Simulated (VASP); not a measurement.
# In3B2H3 (Cmmm) in VASP: notebook

Runs on In3B2H3. Level: PBE. Tasks: single point.

All numbers are computed with VASP 6.6.1; they aren't measurements. Logs are shortened: lines on timing, memory, paths and dates and some standing lists are left out, and cuts for length are marked.

### Step 1. The cell of the first run

Symmetry: Cmmm, No. 65, orthorhombic system. The conventional cell has a = 5.853 Å, b = 9.516 Å, c = 4.597 Å, α = 90.00°, β = 90.00°, γ = 90.00°. In (site symmetry m2m) has 7 H at 2.51 to 3.35 Å and 4 B at 2.92 Å and 3 In at 3.25 to 3.29 Å within 3.4 Å. Within 2.9 Å of In (site symmetry mmm) lie 2 B at 2.16 Å and 6 H at 2.30 to 2.51 Å. Within 2.0 Å of B (site symmetry 2mm) lie 1 B at 1.53 Å. H (site symmetry 2mm) has 1 H at 1.01 Å within 1.4 Å. H (site symmetry mmm) has 2 H at 1.01 Å within 1.4 Å.

The cell was generated, and may not be a known phase.

### Step 2. Single point, PBE

INCAR reads:

```
  ALGO = Normal
  EDIFF = 1E-6
  ENCUT = 500
  GGA = PE
  GGA_COMPAT = F
  ISIF = 2
  ISMEAR = 0
  LASPH = T
  LCHARG = F
  LREAL = F
  LWAVE = F
  NBANDS = 34
  NELM = 120
  PREC = Accurate
  SIGMA = 0.15
```

KPOINTS reads:

```
k-points
0
Gamma
  3 3 3
```

POSCAR reads:

```
In3B2H3
1.0
    2.9266995254     -4.7578855691      0.0000000000
    2.9266995254      4.7578855691      0.0000000000
    0.0000000000      0.0000000000      4.5967353156
In B H
3 2 3
Direct
    0.8290522290      0.1709477710      0.5000000000
    0.1709477710      0.8290522290      0.5000000000
    0.5000000000      0.5000000000      0.0000000000
    0.1303800826      0.1303800826      0.0000000000
    0.8696199174      0.8696199174      0.0000000000
    0.3269216531      0.3269216531      0.5000000000
    0.6730783469      0.6730783469      0.5000000000
    0.5000000000      0.5000000000      0.5000000000
```

Potentials or basis: VASP PAW PBE potentials, release 64 (In_d, B, H).

Launch:

```
> cat potpaw_PBE.64/In_d/POTCAR potpaw_PBE.64/B/POTCAR potpaw_PBE.64/H/POTCAR > POTCAR
> mpirun -np 1 vasp_std > vasp.out
```

OUTCAR:

```text
EDIFF = 1E-6
   ENCUT = 500
   GGA = PE
   ISIF = 2
   ISMEAR = 0
   LASPH = T
   LREAL = F
   NELM = 120
   PREC = Accurate

 ion  position               nearest neighbor table
   1  0.829  0.171  0.500-   4 2.92   5 2.92   4 2.92   5 2.92   2 3.25   2 3.29   2 3.29   3 3.88
                             3 3.88
   2  0.171  0.829  0.500-   4 2.92   5 2.92   4 2.92   5 2.92   1 3.25   1 3.29   1 3.29   3 3.88
                             3 3.88
   3  0.500  0.500  0.000-   4 2.16   5 2.16   8 2.30   8 2.30   1 3.88   1 3.88   2 3.88   2 3.88

   4  0.130  0.130  0.000-   5 1.53   3 2.16   1 2.92   2 2.92   1 2.92   2 2.92
   5  0.870  0.870  0.000-   4 1.53   3 2.16   1 2.92   2 2.92   1 2.92   2 2.92
   6  0.327  0.327  0.500-
   7  0.673  0.673  0.500-
   8  0.500  0.500  0.500-   3 2.30   3 2.30

  LATTYP: Found a base centered orthorhombic cell.
 ALAT       =     5.8533990508
 B/A-ratio  =     1.6256829674
 C/A-ratio  =     0.7853104283

  Lattice vectors:

 A1 = (   2.9266995254,  -4.7578855691,   0.0000000000)
 A2 = (   2.9266995254,   4.7578855691,   0.0000000000)
 A3 = (   0.0000000000,   0.0000000000,   4.5967353156)

Analysis of symmetry for initial positions (statically):
=====================================================================
 Subroutine PRICEL returns:
 Original cell was already a primitive cell.

 Routine SETGRP: Setting up the symmetry group for a
 base centered orthorhombic supercell.

 Subroutine GETGRP returns: Found  8 space group operations
 (whereof  8 operations were pure point group operations)
 out of a pool of  8 trial point group operations.

The static configuration has the point symmetry D_2h.

Analysis of symmetry for dynamics (positions and initial velocities):
=====================================================================
 Subroutine PRICEL returns:
 Original cell was already a primitive cell.

 Routine SETGRP: Setting up the symmetry group for a
 base centered orthorhombic supercell.

 Subroutine GETGRP returns: Found  8 space group operations
 (whereof  8 operations were pure point group operations)
 out of a pool of  8 trial point group operations.

The dynamic configuration has the point symmetry D_2h.

 Subroutine INISYM returns: Found  8 space group operations
 (whereof  8 operations are pure point group operations),
 and found     1 'primitive' translations

----------------------------------------------------------------------------------------

                                     Primitive cell

  volume of cell :     128.0182

  direct lattice vectors                    reciprocal lattice vectors
     2.926699525 -4.757885569  0.000000000     0.170840907 -0.105088698  0.000000000
     2.926699525  4.757885569  0.000000000     0.170840907  0.105088698  0.000000000
     0.000000000  0.000000000  4.596735316     0.000000000  0.000000000  0.217545700

  length of vectors
     5.585968600  5.585968600  4.596735316     0.200574799  0.200574799  0.217545700

  position of ions in fractional coordinates (direct lattice)
     0.829052229  0.170947771  0.500000000
     0.170947771  0.829052229  0.500000000
     0.500000000  0.500000000  0.000000000
     0.130380083  0.130380083  0.000000000
     0.869619917  0.869619917  0.000000000
     0.326921653  0.326921653  0.500000000
     0.673078347  0.673078347  0.500000000
     0.500000000  0.500000000  0.500000000

  ion indices of the primitive-cell ions
   primitive index   ion index
                 1           1
                 2           2
                 3           3
                 4           4
                 5           5
                 6           6
                 7           7
                 8           8

----------------------------------------------------------------------------------------

 KPOINTS: k-points

Automatic generation of k-mesh.
 Grid dimensions read from file:
 generate k-points for:    3    3    3

 Generating k-lattice:

  Cartesian coordinates                     Fractional coordinates (reciprocal lattice)
     0.056946969 -0.035029566  0.000000000     0.333333333 -0.000000000  0.000000000
     0.056946969  0.035029566  0.000000000    -0.000000000  0.333333333  0.000000000
     0.000000000  0.000000000  0.072515233     0.000000000  0.000000000  0.333333333

  Length of vectors
     0.066858266  0.066858266  0.072515233

  Shift w.r.t. Gamma in fractional coordinates (k-lattice)
     0.000000000  0.000000000  0.000000000

 Subroutine IBZKPT returns following result:
 ===========================================

 Found      8 irreducible k-points:

 Following reciprocal coordinates:
            Coordinates               Weight
  0.000000  0.000000  0.000000      1.000000
  0.333333 -0.000000  0.000000      4.000000
  0.333333  0.333333  0.000000      2.000000
 -0.333333  0.333333  0.000000      2.000000
  0.000000  0.000000  0.333333      2.000000
  0.333333 -0.000000  0.333333      8.000000
  0.333333  0.333333  0.333333      4.000000
 -0.333333  0.333333  0.333333      4.000000
   k-points           NKPTS =      8   k-points in BZ     NKDIM =      8   number of bands    NBANDS=     34
   number of dos      NEDOS =    301   number of ions     NIONS =      8
   total plane-waves  NPLWV =  63504
   dimension x,y,z NGX =    42 NGY =   42 NGZ =   36
   dimension x,y,z NGXF=    84 NGYF=   84 NGZF=   72
   ions per type =               3   2   3
   NGX,Y,Z   is equivalent  to a cutoff of  12.50, 12.50, 13.02 a.u.
   NGXF,Y,Z  is equivalent  to a cutoff of  25.00, 25.00, 26.04 a.u.
 SYSTEM =  unknown system
   PREC   = accura    normal or accurate (medium, high low for compatibility)
   ISTART =      0    job   : 0-new  1-cont  2-samecut
   ICHARG =      2    charge: 1-file 2-atom 10-const
   ISPIN  =      1    spin polarized calculation?
   LNONCOLLINEAR =      F non collinear calculations
   LSORBIT =      F    spin-orbit coupling
   LASPH  =      T    aspherical Exc in radial PAW
   ENCUT  =  500.0 eV  36.75 Ry    6.06 a.u.  10.18 10.18  8.38*2*pi/ulx,y,z
   NELM   =    120;   NELMIN=  2; NELMDL= -5     # of ELM steps
   EDIFF  = 0.1E-05   stopping-criterion for ELM
   LREAL  =      F    real-space projection
   EDIFFG = 0.1E-04   stopping-criterion for IOM
   NSW    =      0    number of steps for IOM
   IBRION =     -1    ionic relax: 0-MD 1-quasi-New 2-CG
   NFREE  =      0    steps in history (QN), initial steepest desc. (CG)
   ISIF   =      2    stress and relaxation
   ISYM   =      2    0-nonsym 1-usesym 2-fastsym
   POTIM  = 0.5000    time-step for ionic-motion
   TEBEG  =    0.0;   TEEND  =   0.0 temperature during run
   PSTRESS=    0.0 pullay stress
   NELECT =      48.0000    total number of electrons
   NUPDOWN=      -1.0000    fix difference up-down
   EMIN   =  10.00;   EMAX   =-10.00  energy-range for DOS
   EFERMI =   0.00;   METHOD = LEGACY
   ISMEAR =     0;   SIGMA  =   0.15  broadening in eV -4-tet -1-fermi 0-gaus
   EFERMI_NEDOS =   21; number of points for ismear=-14 and -15
   IALGO  =     38    algorithm
   IMIX   =      4    mixing-type and parameters
     AMIX     =   0.40;   BMIX     =  1.00
     AMIX_MAG =   1.60;   BMIX_MAG =  1.00
  volume/ion in A,a.u.               =      16.00       107.99
  Fermi-wavevector in a.u.,A,eV,Ry     =   1.180496  2.230815 18.960698  1.393572
  Thomas-Fermi vector in A             =   2.316788
   LORBIT       =      0    0 simple, 1 ext, 2 COOP (PROOUT), +10 PAW based schemes
   GGA     = PE    functional components
   LHFCALC =     F    Hartree Fock is set to
   AEXX    =    0.0000 exact exchange contribution
   IVDW    =     0    specifies the selected vdW correction
   LEPSILON=     F    determine dielectric tensor
   LRPA    =     F    only Hartree local field effects (RPA)
 non-spin polarized calculation
 Gauss-broadening in eV      SIGMA  =   0.15
  energy-cutoff  :      500.00
  volume of cell :      128.02
 maximum number of plane-waves:      3262
 NGX is ok and might be reduce to    42

 number of electron      47.9999994 magnetization

 Free energy of the ion-electron system (eV)
  ---------------------------------------------------
  ext. energy  EPLUGINS =         0.00000000
  ---------------------------------------------------
  free energy    TOTEN  =       -25.57117912 eV

  energy without entropy =      -25.54784450  energy(sigma->0) =      -25.55951181

 E-fermi :   4.7147     XC(G=0):  -9.3511

 val. band max:        4.7015979219   @ k =  -0.3333   0.3333   0.3333
 cond. band min:       5.0262865540   @ k =   0.0000   0.0000   0.0000
 fundamental gap:      0.3246886321
 Fermi energy:         4.7147263276

 k-point     1 :       0.0000    0.0000    0.0000
  band No.  band energies     occupation
      1     -10.5817      2.00000
      2     -10.5026      2.00000
      3     -10.4390      2.00000
      4     -10.2858      2.00000
      5     -10.2683      2.00000
      6      -9.7173      2.00000
[... 26 lines left out ...]
     33      10.3415      0.00000
     34      10.7334      0.00000

 k-point     2 :       0.3333   -0.0000    0.0000
  band No.  band energies     occupation
      1     -10.5769      2.00000
      2     -10.5011      2.00000
      3     -10.4395      2.00000
      4     -10.2881      2.00000
      5     -10.2699      2.00000
      6      -9.7597      2.00000
[... 26 lines left out ...]
     33      10.2926      0.00000
     34      10.6280      0.00000

 k-point     3 :       0.3333    0.3333    0.0000
  band No.  band energies     occupation
      1     -10.5767      2.00000
      2     -10.5020      2.00000
      3     -10.4392      2.00000
      4     -10.2886      2.00000
      5     -10.2693      2.00000
      6      -9.7951      2.00000
[... 26 lines left out ...]
     33      10.4658      0.00000
     34      11.3421      0.00000
[... 112 lines left out ...]
 k-point     7 :       0.3333    0.3333    0.3333
  band No.  band energies     occupation
      1     -10.5421      2.00000
      2     -10.4675      2.00000
      3     -10.4438      2.00000
      4     -10.3018      2.00000
      5     -10.2680      2.00000
      6      -9.7941      2.00000
[... 26 lines left out ...]
     33      11.0048      0.00000
     34      11.5741      0.00000

 k-point     8 :      -0.3333    0.3333    0.3333
  band No.  band energies     occupation
      1     -10.5492      2.00000
      2     -10.4678      2.00000
      3     -10.4442      2.00000
      4     -10.3018      2.00000
      5     -10.2674      2.00000
      6      -9.7457      2.00000
[... 26 lines left out ...]
     33      11.1238      0.00000
     34      11.2620      0.00000

------------------------ aborting loop because EDIFF is reached ----------------------------------------

  FORCE on cell =-STRESS in cart. coord.  units (eV):
  Direction    XX          YY          ZZ          XY          YZ          ZX
  --------------------------------------------------------------------------------------
  -------------------------------------------------------------------------------------
  Total        0.0069298      0.1699775      0.4128223      0.0000000      0.0000000      0.0000000
  in kB        0.0867274      2.1273079      5.1665672      0.0000000      0.0000000      0.0000000
  external PRESSURE =       2.4602008 kB  Pullay stress =       0.0000000 kB

 VOLUME and BASIS-vectors are now :
 -----------------------------------------------------------------------------
  energy-cutoff  :      500.00
  volume of cell :      128.02
      direct lattice vectors                 reciprocal lattice vectors
     2.926699525 -4.757885569  0.000000000     0.170840907 -0.105088698  0.000000000
     2.926699525  4.757885569  0.000000000     0.170840907  0.105088698  0.000000000
     0.000000000  0.000000000  4.596735316     0.000000000  0.000000000  0.217545700

 POSITION                                       TOTAL-FORCE (eV/Angst)
 -----------------------------------------------------------------------------------
      2.92670     -3.13119      2.29837         0.000000     -0.025231      0.000000
      2.92670      3.13119      2.29837         0.000000      0.025231     -0.000000
      2.92670      0.00000      0.00000         0.000000      0.000000      0.000000
      0.76317      0.00000      0.00000         0.032869      0.000000      0.000000
      5.09023      0.00000      0.00000        -0.032869      0.000000      0.000000
      1.91360      0.00000      2.29837        -0.006683      0.000000      0.000000
      3.93980      0.00000      2.29837         0.006683      0.000000     -0.000000
      2.92670      0.00000      2.29837        -0.000000      0.000000      0.000000
 -----------------------------------------------------------------------------------
    total drift:                                0.000000     -0.000000      0.000000

  FREE ENERGIE OF THE ION-ELECTRON SYSTEM (eV)
  ---------------------------------------------------
  free  energy   TOTEN  =       -25.5711791219 eV

  energy  without entropy=      -25.5478445014  energy(sigma->0) =      -25.55951181
```

It took 77 s on 1 thread of Intel Xeon 8259CL, shared host; peak memory 0.25 GiB.

Results:

| Item | Value |
| --- | --- |
| Free energy | -25.5712 eV |
| Pressure | 0.2 GPa |
| Largest force | 0.033 eV/Å |
| Band gap on the k mesh | zero (bands 24 and 25 overlap by 0.63 eV) |

Forces on the atoms (eV/Å):
```
In   0.000 -0.025  0.000
In   0.000  0.025  0.000
In   0.000  0.000  0.000
B    0.033  0.000  0.000
B   -0.033  0.000  0.000
H   -0.007  0.000  0.000
H    0.007  0.000  0.000
H    0.000  0.000  0.000
```

Caveat: the k points lie up to 0.46 Å⁻¹ apart, too coarse for converged energies and pressures of a metal; spin-orbit coupling is left out, which moves the levels of the heavy elements.

(Continued in part 2 of 3.)

The gap in the log of VASP goes by the Fermi energy; the results here count the filled bands.